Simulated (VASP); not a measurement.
# Li7CaNb8O24 (a cell with a defect) in VASP: a series of runs, part 2 of 2

VASP 6.6.1. The steps go on from the part before.

## Step 3: Single point, PBE

INCAR reads:

```
SYSTEM = Li7CaNb8O24
PREC = Accurate
ENCUT = 520
EDIFF = 1E-7
ISMEAR = -1
SIGMA = 0.01
LREAL = Auto
LASPH = .True.
NELM = 80
ALGO = Normal
ISIF = 2
LWAVE = .False.
LCHARG = .True.
GGA = PE
LELF = .True.
LVHAR = .True.
NBANDS = 166
NELECT = 280.0
```

KPOINTS reads:

```
Automatic mesh
0
Gamma
  2 2 2
  0.5 0.5 0.5
```

POSCAR reads:

```
Li7CaNb8O24
1.0
    2.5949501352      1.4981951591      4.6722232478
   -5.1899002704      2.9963903182      9.3444464955
    0.0000000000     -5.9927806363      9.3444464955
Li Nb O Ca
7 8 24 1
Direct
    0.7233771817      0.3568884268      0.3659734686
    0.2071487840      0.1177588390      0.1132233333
    0.7395503956      0.3579734847      0.8528630107
    0.2117367059      0.1188337271      0.6064822045
    0.7143812673      0.8569782996      0.3681235684
    0.2027423549      0.6116902208      0.1173744883
    0.7197507469      0.8485169573      0.8640003777
    1.0236489359      0.5015797503      0.4973858196
    0.5086175822      0.2451889330      0.2543718779
    0.9834362057      0.4984404341      1.0171995883
    0.5130903282      0.2383292884      0.7648066471
    0.9761665663      1.0118683149      0.5056454218
    0.5048998285      0.7594639632      0.2465239622
    0.9961917731      1.0025270187      1.0055836430
    0.4803473033      0.7479129041      0.7612463169
    0.2885003629      0.3221551053      0.4360610462
    0.6206163027      0.4495661090      0.1362061499
    0.8866419613      0.1476073034      0.3117716218
    0.3921260265      0.0686703089      0.3873436225
    0.7861434940      0.1928681874      0.0668114407
    0.1403413084      0.3811395017      0.1931999828
    0.2664631835      0.3233166728      0.9373853399
    0.6845269347      0.4284643004      0.6390189285
    0.8950576364      0.1405684987      0.8156396910
    0.4010318436      0.0596904891      0.8856806693
    0.7903032407      0.1902135325      0.5697280845
    0.1666439058      0.3883803356      0.6874346420
    0.2749119582      0.8413952560      0.4205652448
    0.6314206727      0.9508479062      0.1289205803
    0.8857173569      0.6412567224      0.3214069490
    0.4003223593      0.5710670731      0.3885036550
    0.7927349038      0.6894541389      0.0697261996
    0.1433835007      0.8791938636      0.1886630551
    0.2465700592      0.8269523601      0.9354023601
    0.6328951788      0.9458930885      0.6281012684
    0.8365915094      0.6466322085      0.8359253934
    0.3829239000      0.5648879122      0.8770269575
    0.7797681562      0.6905289647      0.5711753765
    0.1303913716      0.8741112989      0.6888242373
    0.2347425524      0.6179641219      0.6217654150
```

Potentials or basis: VASP PAW PBE potentials, release 64 (Li_sv, Nb_sv, O, Ca_sv).

Run with:

```
$ cat potpaw_PBE.64/Li_sv/POTCAR potpaw_PBE.64/Nb_sv/POTCAR potpaw_PBE.64/O/POTCAR potpaw_PBE.64/Ca_sv/POTCAR > POTCAR
$ mpirun -np 1 vasp_std > vasp.out
```

OUTCAR:

```text
SYSTEM = Li7CaNb8O24
   PREC = Accurate
   ENCUT = 520
   EDIFF = 1E-7
   ISMEAR = -1
   LREAL = Auto
   LASPH = .True.
   NELM = 80
   ISIF = 2
   GGA = PE
   NELECT = 280.0

 ion  position               nearest neighbor table
   1  0.723  0.357  0.366-  26 2.03  21 2.06  31 2.07  18 2.27  16 2.28
   2  0.207  0.118  0.113-  18 1.97  29 2.05  22 2.06  20 2.26
   3  0.740  0.358  0.853-  37 2.06  20 2.08  27 2.10  23 2.19  24 2.26
   4  0.212  0.119  0.606-  24 2.02  16 2.06  35 2.07  26 2.21
   5  0.714  0.857  0.368-  38 2.03  19 2.04  33 2.11  28 2.25  30 2.28
   6  0.203  0.612  0.117-  30 2.01  17 2.02  34 2.13  32 2.20
   7  0.720  0.849  0.864-  25 2.04  39 2.04  32 2.05  36 2.11
   8  0.024  0.502  0.497-  23 1.90  16 1.92  30 1.93  31 2.09  38 2.10  27 2.11
   9  0.509  0.245  0.254-  19 1.88  20 1.95  21 1.96  18 2.04  16 2.07  17 2.14
  10  0.983  0.498  0.017-  17 1.88  22 1.99  36 2.01  21 2.01  32 2.03  37 2.13
  11  0.513  0.238  0.765-  25 1.89  27 1.96  26 1.99  24 2.01  22 2.02  23 2.18
  12  0.976  0.012  0.506-  35 1.88  18 1.96  28 1.98  26 1.99  39 2.05  19 2.18
  13  0.505  0.759  0.247-  33 1.92  32 1.95  31 1.95  28 2.02  29 2.06  30 2.12
  14  0.996  0.003  0.006-  29 1.90  34 1.94  24 1.96  33 2.04  20 2.06  25 2.12
[... 277 lines left out ...]
      1     -50.4037      2.00000
      2     -50.3898      2.00000
      3     -50.3603      2.00000
      4     -50.3384      2.00000
      5     -50.3234      2.00000
      6     -50.3052      2.00000
[... 609 lines left out ...]
    151       8.1848      0.00000
    152       8.2714      0.00000
 [bands above 152 left out]

------------------------ aborting loop because EDIFF is reached ----------------------------------------

  FORCE on cell =-STRESS in cart. coord.  units (eV):
  Direction    XX          YY          ZZ          XY          YZ          ZX
  --------------------------------------------------------------------------------------
  -------------------------------------------------------------------------------------
  Total       19.7868423     23.7569250     14.0882856      0.3042313      0.0333571     -0.1244064
  in kB       72.7201625     87.3109222     51.7769537      1.1181040      0.1225932     -0.4572155
  external PRESSURE =      70.6026795 kB  Pullay stress =       0.0000000 kB

 VOLUME and BASIS-vectors are now :
 -----------------------------------------------------------------------------
  energy-cutoff  :      520.00
  volume of cell :      435.95
      direct lattice vectors                 reciprocal lattice vectors
     2.594950135  1.498195159  4.672223248     0.192681930  0.111244964  0.071343623
    -5.189900270  2.996390318  9.344446495    -0.096340965  0.055622482  0.035671811
     0.000000000 -5.992780636  9.344446495    -0.000000000 -0.111244964  0.035671811

 POSITION                                       TOTAL-FORCE (eV/Angst)
 -----------------------------------------------------------------------------------
      0.02491     -0.04006     10.13452        -0.000442     -0.025318     -0.014843
     -0.07362     -0.01532      3.12625        -0.012285     -0.002164     -0.010342
      0.06125     -2.93040     14.76994         0.010439     -0.019689     -0.011257
     -0.06729     -2.96122      7.76696        -0.014437      0.029176     -0.016091
     -2.59385      1.43204     14.78565        -0.007144     -0.019595     -0.012397
     -2.64850      1.43321      7.75996        -0.006109      0.000950     -0.011582
[... 32 lines left out ...]
     -4.19819     -1.31344     15.21399         0.048465      0.096856     -0.092403
     -2.59803     -1.52275     12.68136        -0.064468      0.063888     -0.022599
 -----------------------------------------------------------------------------------
    total drift:                                0.004221      0.013214     -0.000447

  FREE ENERGIE OF THE ION-ELECTRON SYSTEM (eV)
  ---------------------------------------------------
  free  energy   TOTEN  =      -313.6674062788 eV

  energy  without entropy=     -313.6667040723  energy(sigma->0) =     -313.66705518
```

Run time: 30 min. Hardware: 1 thread of Oxide Virtual Turin-like, shared host; peak memory 0.71 GiB.

What came out:

* Free energy: -313.6674 eV
* Largest force: 0.221 eV/Å

Forces on the atoms (eV/Å):
```
Li   0.000 -0.025 -0.015
Li  -0.012 -0.002 -0.010
Li   0.010 -0.020 -0.011
Li  -0.014  0.029 -0.016
Li  -0.007 -0.020 -0.012
Li  -0.006  0.001 -0.012
Li   0.000 -0.005 -0.007
Nb  -0.003  0.002  0.134
Nb   0.025 -0.062  0.075
Nb  -0.087 -0.042 -0.017
Nb   0.018 -0.030 -0.031
Nb  -0.048  0.064  0.070
Nb   0.157 -0.083 -0.044
Nb  -0.079  0.107  0.072
Nb   0.062  0.013  0.052
O   -0.004 -0.082 -0.056
O    0.013 -0.020  0.055
O    0.090 -0.125  0.001
O   -0.036 -0.029  0.086
O   -0.064  0.079 -0.059
O    0.003  0.113 -0.123
O    0.014  0.003 -0.035
O    0.048 -0.075  0.017
O    0.094 -0.098 -0.001
O   -0.040  0.020  0.135
O   -0.147  0.086  0.028
O    0.126  0.108 -0.147
O    0.048  0.010 -0.032
O    0.001 -0.049  0.002
O    0.023 -0.018 -0.032
O   -0.078  0.077  0.088
O   -0.070  0.062  0.026
O    0.007  0.055 -0.079
O    0.005 -0.069 -0.026
O    0.008 -0.055 -0.028
O    0.120 -0.119  0.029
O   -0.025  0.015  0.081
O   -0.131  0.022 -0.043
O    0.048  0.097 -0.092
Ca  -0.064  0.064 -0.023
```

Caveat: the k points lie up to 0.57 Å⁻¹ apart; the cell carries a net charge on a neutralising background, which shifts energy and pressure; the cell is charged against a uniform background, so pressure and absolute levels hang on convention; the cutoff is under 1.25 times the usual one of these potentials, so pressure, stress and relaxed cells hold a basis-set (Pulay) error.
